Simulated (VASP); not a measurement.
# MgO (P6_3mc) in VASP: notebook

Runs on MgO. Level: HSE06. Tasks: single point.

All numbers are computed with VASP 6.6.1; they aren't measurements. Logs are shortened: lines on timing, memory, paths and dates and some standing lists are left out, and cuts for length are marked.

### 1 The cell of the first run

Symmetry: P6_3mc, No. 186, hexagonal system. Conventional cell: a = 3.288 Å, b = 3.288 Å, c = 4.833 Å, α = 90.00°, β = 90.00°, γ = 120.00°. Within 2.6 Å of Mg (site symmetry 3m) lie 4 O at 1.95 to 1.98 Å. O (site symmetry 3m) has 4 Mg at 1.95 to 1.98 Å within 2.6 Å.

### 2 Single point, HSE06 (uniaxial z strain -4.0%)

POSCAR

```
MgO
1.0
    3.2882172281      0.0000000000      0.0000000000
   -1.6441086140      2.8476796527      0.0000000000
    0.0000000000      0.0000000000      4.8329916238
Mg O
2 2
Direct
    0.3333333333      0.6666666667     -0.0172228367
    0.6666666667      0.3333333333      0.4827771633
    0.3333333333      0.6666666667      0.3922228367
    0.6666666667      0.3333333333      0.8922228367
```

INCAR.step1

```
SYSTEM = MgO
ALGO = Normal ; EDIFF = 1E-5
ENCUT = 520 ; GGA = PE
ISIF = 2 ; ISMEAR = 0
LASPH = .TRUE. ; LCHARG = .FALSE.
LREAL = .FALSE. ; LWAVE = .TRUE.
NBANDS = 16 ; NELM = 80
PREC = Accurate ; SIGMA = 0.01
```

INCAR.step2

```
SYSTEM = MgO
ALGO = Normal ; EDIFF = 1E-6
ENCUT = 520 ; GGA = PE
HFSCREEN = 0.2079 ; ISIF = 2
ISMEAR = 0 ; ISTART = 1
LASPH = .TRUE. ; LCHARG = .FALSE.
LHFCALC = .TRUE. ; LREAL = .FALSE.
LWAVE = .FALSE. ; NBANDS = 16
NELM = 80 ; PREC = Accurate
PRECFOCK = Normal ; SIGMA = 0.01
```

KPOINTS

```
k-points
0
G
  6 6 4
  0 0 0
```

Potentials or basis: VASP PAW PBE potentials, release 64 (Mg, O).

Run with:

```
$ cat potpaw_PBE.64/Mg/POTCAR potpaw_PBE.64/O/POTCAR > POTCAR
$ cp INCAR.step1 INCAR
$ mpirun -np 1 vasp_std > vasp.out
$ cp INCAR.step2 INCAR
$ mpirun -np 1 vasp_std > vasp.out
```

OUTCAR:

```text
SYSTEM = MgO
   EDIFF = 1E-6
   ENCUT = 520
   GGA = PE
   HFSCREEN = 0.2079
   ISIF = 2
   ISMEAR = 0
   ISTART = 1
   LASPH = .TRUE.
   LHFCALC = .TRUE.
   LREAL = .FALSE.
   NELM = 80
   PREC = Accurate
   PRECFOCK = Normal

 ion  position               nearest neighbor table
   1  0.333  0.667  0.983-   4 1.95   4 1.95   4 1.95   3 1.98   2 3.07   2 3.07   2 3.07   2 3.07
                             2 3.07   2 3.07
   2  0.667  0.333  0.483-   3 1.95   3 1.95   3 1.95   4 1.98   1 3.07   1 3.07   1 3.07   1 3.07
                             1 3.07   1 3.07
   3  0.333  0.667  0.392-   2 1.95   2 1.95   2 1.95   1 1.98
   4  0.667  0.333  0.892-   1 1.95   1 1.95   1 1.95   2 1.98

  LATTYP: Found a hexagonal cell.
 ALAT       =     3.2882172281
 C/A-ratio  =     1.4697908589

  Lattice vectors:

 A1 = (   3.2882172281,   0.0000000000,   0.0000000000)
 A2 = (  -1.6441086140,   2.8476796527,   0.0000000000)
 A3 = (   0.0000000000,   0.0000000000,   4.8329916238)

Analysis of symmetry for initial positions (statically):
=====================================================================
 Subroutine PRICEL returns:
 Original cell was already a primitive cell.

 Routine SETGRP: Setting up the symmetry group for a
 hexagonal supercell.

 Subroutine GETGRP returns: Found 12 space group operations
 (whereof  6 operations were pure point group operations)
 out of a pool of 24 trial point group operations.

The static configuration has the point symmetry C_3v.
 The point group associated with its full space group is C_6v.

Analysis of symmetry for dynamics (positions and initial velocities):
=====================================================================
 Subroutine PRICEL returns:
 Original cell was already a primitive cell.

 Routine SETGRP: Setting up the symmetry group for a
 hexagonal supercell.

 Subroutine GETGRP returns: Found 12 space group operations
 (whereof  6 operations were pure point group operations)
 out of a pool of 24 trial point group operations.

The dynamic configuration has the point symmetry C_3v.
 The point group associated with its full space group is C_6v.

 Subroutine INISYM returns: Found 12 space group operations
 (whereof  6 operations are pure point group operations),
 and found     1 'primitive' translations

----------------------------------------------------------------------------------------

                                     Primitive cell

  volume of cell :      45.2551

  direct lattice vectors                    reciprocal lattice vectors
     3.288217228  0.000000000  0.000000000     0.304116161  0.175581547  0.000000000
    -1.644108614  2.847679653  0.000000000     0.000000000  0.351163095  0.000000000
     0.000000000  0.000000000  4.832991624     0.000000000  0.000000000  0.206911180

  length of vectors
     3.288217228  3.288217228  4.832991624     0.351163095  0.351163095  0.206911180

  position of ions in fractional coordinates (direct lattice)
     0.333333333  0.666666667  0.982777163
     0.666666667  0.333333333  0.482777163
     0.333333333  0.666666667  0.392222837
     0.666666667  0.333333333  0.892222837

  ion indices of the primitive-cell ions
   primitive index   ion index
                 1           1
                 2           2
                 3           3
                 4           4

----------------------------------------------------------------------------------------

 KPOINTS: k-points

Automatic generation of k-mesh.
 Grid dimensions read from file:
 generate k-points for:    6    6    4

 Generating k-lattice:

  Cartesian coordinates                     Fractional coordinates (reciprocal lattice)
     0.050686027  0.029263591  0.000000000     0.166666667 -0.000000000  0.000000000
     0.000000000  0.058527182  0.000000000     0.000000000  0.166666667  0.000000000
     0.000000000  0.000000000  0.051727795     0.000000000  0.000000000  0.250000000

  Length of vectors
     0.058527182  0.058527182  0.051727795

  Shift w.r.t. Gamma in fractional coordinates (k-lattice)
     0.000000000  0.000000000  0.000000000

 Subroutine IBZKPT returns following result:
 ===========================================

 Found     21 irreducible k-points:

 Following reciprocal coordinates:
            Coordinates               Weight
  0.000000  0.000000  0.000000      1.000000
  0.166667 -0.000000  0.000000      6.000000
  0.333333 -0.000000  0.000000      6.000000
  0.500000 -0.000000  0.000000      3.000000
  0.166667  0.166667  0.000000      6.000000
  0.333333  0.166667  0.000000     12.000000
[... 13 lines left out ...]
  0.333333  0.166667  0.500000     12.000000
  0.333333  0.333333  0.500000      2.000000
   k-points           NKPTS =     21   k-points in BZ     NKDIM =    144   number of bands    NBANDS=     16
   number of dos      NEDOS =    301   number of ions     NIONS =      4
   total plane-waves  NPLWV =  20736
   dimension x,y,z NGX =    24 NGY =   24 NGZ =   36
[... 76 lines left out ...]

 k-point     1 :       0.0000    0.0000    0.0000
  band No.  band energies     occupation
      1     -17.7561      2.00000
      2     -16.7784      2.00000
      3      -3.4396      2.00000
      4      -0.7995      2.00000
      5      -0.7995      2.00000
      6      -0.3566      2.00000
[... 8 lines left out ...]
     15      18.9382      0.00000
     16      18.9382      0.00000

 k-point     2 :       0.1667   -0.0000    0.0000
  band No.  band energies     occupation
      1     -17.6063      2.00000
      2     -16.7387      2.00000
      3      -3.1575      2.00000
      4      -1.4606      2.00000
      5      -1.0118      2.00000
      6      -0.9793      2.00000
[... 8 lines left out ...]
     15      18.0835      0.00000
     16      18.1375      0.00000

 k-point     3 :       0.3333   -0.0000    0.0000
  band No.  band energies     occupation
      1     -17.2592      2.00000
      2     -16.6930      2.00000
      3      -2.7273      2.00000
      4      -2.4097      2.00000
      5      -1.8235      2.00000
      6      -1.2620      2.00000
[... 8 lines left out ...]
     15      17.1275      0.00000
     16      18.1247      0.00000

 k-point     4 :       0.5000   -0.0000    0.0000
  band No.  band energies     occupation
      1     -17.0245      2.00000
      2     -16.7235      2.00000
      3      -3.2461      2.00000
      4      -2.1891      2.00000
      5      -1.8002      2.00000
      6      -1.3844      2.00000
[... 8 lines left out ...]
     15      16.9361      0.00000
     16      18.6146      0.00000

 k-point     5 :       0.1667    0.1667    0.0000
  band No.  band energies     occupation
      1     -17.3559      2.00000
      2     -16.6966      2.00000
      3      -2.6551      2.00000
      4      -2.2281      2.00000
      5      -1.8357      2.00000
      6      -1.0470      2.00000
[... 8 lines left out ...]
     15      17.0071      0.00000
     16      18.3043      0.00000

 k-point     6 :       0.3333    0.1667    0.0000
  band No.  band energies     occupation
      1     -17.0353      2.00000
      2     -16.7148      2.00000
      3      -2.9930      2.00000
      4      -2.1175      2.00000
      5      -1.8205      2.00000
      6      -1.5553      2.00000
[... 8 lines left out ...]
     15      16.6702      0.00000
     16      18.5602      0.00000
[... 210 lines left out ...]
 k-point    18 :       0.5000   -0.0000    0.5000
  band No.  band energies     occupation
      1     -16.8619      2.00000
      2     -16.8619      2.00000
      3      -3.3242      2.00000
      4      -3.3242      2.00000
      5      -0.9222      2.00000
      6      -0.9222      2.00000
[... 8 lines left out ...]
     15      17.5533      0.00000
     16      17.5533      0.00000

 k-point    19 :       0.1667    0.1667    0.5000
  band No.  band energies     occupation
      1     -17.0268      2.00000
      2     -17.0268      2.00000
      3      -2.7167      2.00000
      4      -2.7167      2.00000
      5      -1.0600      2.00000
      6      -1.0600      2.00000
[... 8 lines left out ...]
     15      17.7106      0.00000
     16      17.7106      0.00000

 k-point    20 :       0.3333    0.1667    0.5000
  band No.  band energies     occupation
      1     -16.8634      2.00000
      2     -16.8634      2.00000
      3      -3.0787      2.00000
      4      -3.0787      2.00000
      5      -1.4912      2.00000
      6      -1.4912      2.00000
[... 8 lines left out ...]
     15      18.0032      0.00000
     16      18.0032      0.00000

 k-point    21 :       0.3333    0.3333    0.5000
  band No.  band energies     occupation
      1     -16.8091      2.00000
      2     -16.8091      2.00000
      3      -2.7957      2.00000
      4      -2.7957      2.00000
      5      -2.1734      2.00000
      6      -2.1734      2.00000
[... 8 lines left out ...]
     15      18.4637      0.00000
     16      18.4637      0.00000

------------------------ aborting loop because EDIFF is reached ----------------------------------------

  FORCE on cell =-STRESS in cart. coord.  units (eV):
  Direction    XX          YY          ZZ          XY          YZ          ZX
  --------------------------------------------------------------------------------------
  -------------------------------------------------------------------------------------
  Total        1.3010190      1.3010190      1.1157074      0.0000000      0.0000000      0.0000000
  in kB       46.0602787     46.0602787     39.4996477      0.0000000      0.0000000      0.0000000
  external PRESSURE =      43.8734017 kB  Pullay stress =       0.0000000 kB

 VOLUME and BASIS-vectors are now :
 -----------------------------------------------------------------------------
  energy-cutoff  :      520.00
  volume of cell :       45.26
      direct lattice vectors                 reciprocal lattice vectors
     3.288217228  0.000000000  0.000000000     0.304116161  0.175581547  0.000000000
    -1.644108614  2.847679653  0.000000000     0.000000000  0.351163095  0.000000000
     0.000000000  0.000000000  4.832991624     0.000000000  0.000000000  0.206911180

 POSITION                                       TOTAL-FORCE (eV/Angst)
 -----------------------------------------------------------------------------------
     -0.00000      1.89845      4.74975         0.000000     -0.000000      0.008530
      1.64411      0.94923      2.33326        -0.000000      0.000000      0.008530
     -0.00000      1.89845      1.89561        -0.000000      0.000000     -0.008530
      1.64411      0.94923      4.31211         0.000000     -0.000000     -0.008530
 -----------------------------------------------------------------------------------
    total drift:                               -0.000000     -0.000001      0.000316

  FREE ENERGIE OF THE ION-ELECTRON SYSTEM (eV)
  ---------------------------------------------------
  free  energy   TOTEN  =       -28.0011217302 eV

  energy  without entropy=      -28.0011217302  energy(sigma->0) =      -28.00112173
```

Run time: 14 min. Hardware: 1 thread of Intel Xeon 6975P-C (Granite Rapids), shared host; peak memory 0.27 GiB.

Results:

* Free energy: -28.0011 eV
* Pressure: 4.4 GPa
* Largest force: 0.009 eV/Å
* Band gap on the k mesh: 5.19 eV

Forces in eV/Å, atoms in the order of the input:
```
Mg   0.000  0.000  0.009
Mg   0.000  0.000  0.009
O    0.000  0.000 -0.009
O    0.000  0.000 -0.009
```

Stress tensor (GPa, compression positive):
```
4.61 0.00 0.00
0.00 4.61 0.00
0.00 0.00 3.95
```

Caveat: the cell differs from its parent crystal (uniaxial z strain -4.0%); the cell stands under pressure; the structure was generated, so it needn't be the stable form of MgO; the PAW data sets were made with another functional, which shifts forces and pressure a little.

### 3 Single point, HSE06 (uniaxial z strain -3.0%)

POSCAR

```
MgO
1.0
    3.2882172281      0.0000000000      0.0000000000
   -1.6441086140      2.8476796527      0.0000000000
    0.0000000000      0.0000000000      4.8833352865
Mg O
2 2
Direct
    0.3333333333      0.6666666667     -0.0151480010
    0.6666666667      0.3333333333      0.4848519990
    0.3333333333      0.6666666667      0.3901480010
    0.6666666667      0.3333333333      0.8901480010
```

INCAR.step1

```
PREC = Accurate ; ENCUT = 520
EDIFF = 1E-5 ; ISMEAR = 0
SIGMA = 0.01 ; LREAL = False
LASPH = True ; NELM = 80
ALGO = Normal ; ISIF = 2
LWAVE = True ; LCHARG = False
NBANDS = 16 ; GGA = PE
```

INCAR.step2

```
PREC = Accurate ; ENCUT = 520
EDIFF = 1E-6 ; ISMEAR = 0
SIGMA = 0.01 ; LREAL = False
LASPH = True ; NELM = 80
ALGO = Normal ; ISIF = 2
LWAVE = False ; LCHARG = False
GGA = PE ; LHFCALC = True
HFSCREEN = 0.2079 ; PRECFOCK = Normal
NBANDS = 16 ; ISTART = 1
```

KPOINTS

```
regular mesh
0
Gamma
  6 6 4
```

Potentials or basis: VASP PAW PBE potentials, release 64 (Mg, O).

Run with:

```
$ cat potpaw_PBE.64/Mg/POTCAR potpaw_PBE.64/O/POTCAR > POTCAR
$ cp INCAR.step1 INCAR
$ mpirun -np 1 vasp_std > vasp.out
$ cp INCAR.step2 INCAR
$ mpirun -np 1 vasp_std > vasp.out
```

Wall time 15 min (1 thread of Intel Xeon 6975P-C (Granite Rapids), shared host); peak memory 0.27 GiB.

It converged, with:

```yaml
Free_energy: -28.0126 eV
Pressure: 3.3 GPa
Largest_force: 0.008 eV/Å
Band_gap_on_the_k_mesh: 5.18 eV
```

Forces in eV/Å, atoms in the order of the input:
```
Mg   0.000  0.000  0.008
Mg   0.000  0.000  0.008
O    0.000  0.000 -0.008
O    0.000  0.000 -0.008
```

Levels at points of the mesh, in eV from the valence-band top:
| k point | band 5 | band 6 | band 7 | band 8 | band 9 | band 10 | band 11 | band 12 |
| --- | --- | --- | --- | --- | --- | --- | --- | --- |
| (0.00, 0.00, 0.00) | -0.99 | -0.57 | -0.57 | 0.00 | 5.18 | 10.53 | 12.62 | 16.05 |
| (0.50, 0.00, 0.00) | -2.01 | -1.57 | -0.96 | -0.63 | 9.54 | 9.99 | 11.20 | 12.93 |
| (0.00, 0.00, 0.50) | -0.79 | -0.79 | -0.79 | -0.79 | 7.85 | 7.85 | 15.49 | 15.49 |
| (0.50, 0.00, 0.50) | -1.13 | -1.13 | -0.83 | -0.83 | 9.16 | 9.16 | 13.02 | 13.02 |

Caveat: the cell differs from its parent crystal (uniaxial z strain -3.0%); the cell stands under pressure; the structure was generated, so it needn't be the stable form of MgO; the PAW data sets were made with another functional, which shifts forces and pressure a little.

### 4 Single point, HSE06 (uniaxial z strain -2.0%)

POSCAR

```
MgO
1.0
    3.2882172281      0.0000000000      0.0000000000
   -1.6441086140      2.8476796527      0.0000000000
    0.0000000000      0.0000000000      4.9336789493
Mg O
2 2
Direct
    0.3333333333      0.6666666667     -0.0132222107
    0.6666666667      0.3333333333      0.4867777893
    0.3333333333      0.6666666667      0.3882222107
    0.6666666667      0.3333333333      0.8882222107
```

INCAR.step1

```
PREC = Accurate ; ENCUT = 520
EDIFF = 1E-5 ; ISMEAR = 0
SIGMA = 0.01 ; LREAL = False
LASPH = True ; NELM = 60
ALGO = Normal ; ISIF = 2
LWAVE = True ; NBANDS = 16
GGA = PE
```

INCAR.step2

```
PREC = Accurate ; ENCUT = 520
EDIFF = 1E-6 ; ISMEAR = 0
SIGMA = 0.01 ; LREAL = False
LASPH = True ; NELM = 60
ALGO = Normal ; ISIF = 2
LWAVE = False ; LCHARG = True
GGA = PE ; LHFCALC = True
HFSCREEN = 0.2079 ; PRECFOCK = Normal
LELF = True ; LVHAR = True
NBANDS = 16 ; ISTART = 1
```

KPOINTS is that of step 3.

Run with:

```
$ cat potpaw_PBE.64/Mg/POTCAR potpaw_PBE.64/O/POTCAR > POTCAR
$ cp INCAR.step1 INCAR
$ mpirun -np 1 vasp_std > vasp.out
$ cp INCAR.step2 INCAR
$ mpirun -np 1 vasp_std > vasp.out
```

Run time: 17 min. Hardware: 1 thread of Intel Xeon 6975P-C (Granite Rapids), shared host; peak memory 0.28 GiB.

It converged, with:

- Free energy: -28.0214 eV
- Pressure: 2.1 GPa
- Largest force: 0.006 eV/Å
- Band gap on the k mesh: 5.16 eV

Forces on the atoms (eV/Å):
```
Mg   0.000  0.000  0.006
Mg   0.000  0.000  0.006
O    0.000  0.000 -0.006
O    0.000  0.000 -0.006
```

Stress tensor (GPa, compression positive):
```
2.04 0.00 0.00
0.00 2.04 0.00
0.00 0.00 2.30
```

Levels at points of the mesh, in eV from the valence-band top:
| k point | band 6 | band 7 | band 8 | band 9 | band 10 | band 11 |
| --- | --- | --- | --- | --- | --- | --- |
| (0.00, 0.00, 0.00) | -0.51 | -0.51 | 0.00 | 5.16 | 10.47 | 12.50 |
| (0.50, 0.00, 0.00) | -1.48 | -0.92 | -0.59 | 9.56 | 9.93 | 11.17 |
| (0.00, 0.00, 0.50) | -0.71 | -0.71 | -0.71 | 7.80 | 7.80 | 15.36 |
| (0.50, 0.00, 0.50) | -1.06 | -0.80 | -0.80 | 9.15 | 9.15 | 12.96 |

Caveat: the cell differs from its parent crystal (uniaxial z strain -2.0%); the structure was generated, so it needn't be the stable form of MgO; the PAW data sets were made with another functional, which shifts forces and pressure a little.

### 5 Single point, HSE06 (uniaxial z strain -1.0%)

POSCAR

```
MgO
1.0
    3.2882172281      0.0000000000      0.0000000000
   -1.6441086140      2.8476796527      0.0000000000
    0.0000000000      0.0000000000      4.9840226120
Mg O
2 2
Direct
    0.3333333333      0.6666666667     -0.0114163355
    0.6666666667      0.3333333333      0.4885836645
    0.3333333333      0.6666666667      0.3864163355
    0.6666666667      0.3333333333      0.8864163355
```

INCAR.step1

```
PREC = Accurate ; ENCUT = 520
EDIFF = 1E-5 ; ISMEAR = 0
SIGMA = 0.01 ; LREAL = False
LASPH = True ; NELM = 100
ALGO = Normal ; ISIF = 2
LWAVE = True ; LCHARG = False
GGA = PE ; NBANDS = 16
```

INCAR.step2

```
PREC = Accurate ; ENCUT = 520
EDIFF = 1E-7 ; ISMEAR = 0
SIGMA = 0.01 ; LREAL = False
LASPH = True ; NELM = 100
ALGO = Normal ; ISIF = 2
LWAVE = False ; LCHARG = False
GGA = PE ; LHFCALC = True
HFSCREEN = 0.2079 ; PRECFOCK = Normal
ISTART = 1 ; NBANDS = 16
```

KPOINTS is that of step 4.

Run with:

```
$ cat potpaw_PBE.64/Mg/POTCAR potpaw_PBE.64/O/POTCAR > POTCAR
$ cp INCAR.step1 INCAR
$ mpirun -np 1 vasp_std > vasp.out
$ cp INCAR.step2 INCAR
$ mpirun -np 1 vasp_std > vasp.out
```

Wall time 21 min (1 thread of Intel Xeon 6975P-C (Granite Rapids), shared host); peak memory 0.28 GiB.

The run converged. Its results:

```
Free energy            : -28.0273 eV
Pressure               : 1.0 GPa
Band gap on the k mesh : 5.15 eV
```

Stress tensor (GPa, compression positive):
```
0.90 0.00 0.00
0.00 0.90 0.00
0.00 0.00 1.27
```

Levels at points of the mesh, in eV from the valence-band top:
| k point | band 6 | band 7 | band 8 | band 9 | band 10 | band 11 |
| --- | --- | --- | --- | --- | --- | --- |
| (0.00, 0.00, 0.00) | -0.45 | -0.45 | 0.00 | 5.15 | 10.41 | 12.39 |
| (0.50, 0.00, 0.00) | -1.40 | -0.88 | -0.55 | 9.58 | 9.87 | 11.14 |
| (0.00, 0.00, 0.50) | -0.64 | -0.64 | -0.64 | 7.75 | 7.75 | 15.24 |
| (0.50, 0.00, 0.50) | -1.00 | -0.78 | -0.78 | 9.13 | 9.13 | 12.90 |

Caveat: the cell differs from its parent crystal (uniaxial z strain -1.0%); the structure was generated, so it needn't be the stable form of MgO; the PAW data sets were made with another functional, which shifts forces and pressure a little.

### 6 Summary

| cell | gap on the mesh (eV) | pressure (GPa) | largest force (eV/Å) |
| --- | --- | --- | --- |
| a = 3.288, b = 3.288, c = 4.833 Å, angles 90.0, 90.0, 120.0°, 4 atoms, uniaxial z strain -4.0% | 5.19 | 4.4 | 0.01 |
| a = 3.288, b = 3.288, c = 4.883 Å, angles 90.0, 90.0, 120.0°, 4 atoms, uniaxial z strain -3.0% | 5.18 | 3.3 | 0.01 |
| a = 3.288, b = 3.288, c = 4.934 Å, angles 90.0, 90.0, 120.0°, 4 atoms, uniaxial z strain -2.0% | 5.16 | 2.1 | 0.01 |
| a = 3.288, b = 3.288, c = 4.984 Å, angles 90.0, 90.0, 120.0°, 4 atoms, uniaxial z strain -1.0% | 5.15 | 1.0 | - |

Alike in all rows: task single point; level HSE06; potentials or basis VASP PAW PBE potentials, release 64 (Mg, O); no spin polarisation; k mesh 6 × 6 × 4; cutoff (eV) 520; smearing gaussian 0.01 eV.

Caveats: the structure was generated, so it needn't be the stable form of MgO; the PAW data sets were made with another functional, which shifts forces and pressure a little; the cell stands under pressure (at least some runs).

Total energies depend on the potentials used, so only differences within one code and one set of settings carry meaning.
